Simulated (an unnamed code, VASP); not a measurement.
# Sn: VASP beside the unnamed code

INCAR

```
ALGO = Fast
EDIFF = 1E-6
ENCUT = 520
GGA = PE
ISIF = 2
ISMEAR = 0
LASPH = T
LCHARG = F
LREAL = F
LWAVE = F
NBANDS = 21
NELM = 60
PREC = Accurate
SIGMA = 0.15
```

Contents of KPOINTS:

```
k-points
0
Gamma
  22 22 22
```

The input POSCAR:

```
Sn
1.0
   -2.9643162537      2.9643162537      1.6971643136
    2.9643162537     -2.9643162537      1.6971643136
    2.9643162537      2.9643162537     -1.6971643136
Sn
2
Direct
    0.7500000000      0.2500000000      0.5000000000
    0.0000000000      0.0000000000      0.0000000000
```

Input for the unnamed code:

```yaml
crystal:
  lattice:
    - [-2.9643162537, 2.9643162537, 1.6971643136]
    - [2.9643162537, -2.9643162537, 1.6971643136]
    - [2.9643162537, 2.9643162537, -1.6971643136]
  atoms:
    - { symbol: Sn, position: [0.75, 0.25, 0.5] }
    - { symbol: Sn, position: [0.0, 0.0, 0.0] }
basis:
  ecutwfc: 420
kpoints:
  mp_grid: { grid: [22, 22, 22] }
hamiltonian:
  xc: pbe
scf:
  occupations: { method: gaussian, width: 0.15 }
output:
  forces: true
  stress: true
  eigenvalues: true
```

Change from the starting cell: strain +0.000 along x and y, +0.050 along z, atoms carried along.

Alike in both runs: task single point; functional PBE; k mesh 22 × 22 × 22; occupations gaussian, width 0.15 eV; no spin polarisation.

|  | VASP | unnamed code |
| --- | --- | --- |
| version | VASP 6.6.1 | unnamed code |
| potentials or method | VASP PAW PBE potentials, release 64 (Sn_d) | scalar-relativistic, plane waves, PAW |
| plane-wave cutoff (eV) | 520 | 420 |
| valence electrons in the cell | 28 | 28 |

```tsv
	VASP	unnamed code	unnamed code less VASP
gap on the k mesh at the Fermi level (eV)	none	none	-
pressure (GPa)	-1.9	-1.8	+0.06
traceless stress, the component that is largest in VASP (GPa)	-1.36	-1.36	+0.003
```

A gap of «none» marks a metal or a gap that the smearing closes.

Cost of the runs:

- unnamed code: 20 s of wall time on 2 threads of an Intel Xeon Platinum 8375C (Ice Lake), started by `dft run input.yaml --threads 2 --pin off --max-ram 5120MiB --backend cpu --events-out ev --progress --plain --runs-dir out`.

Each run was timed once on a host shared with other jobs, which can slow it. A run may also have computed things that aren't shown. The unnamed code was a development build. These times show the scale of the cost.
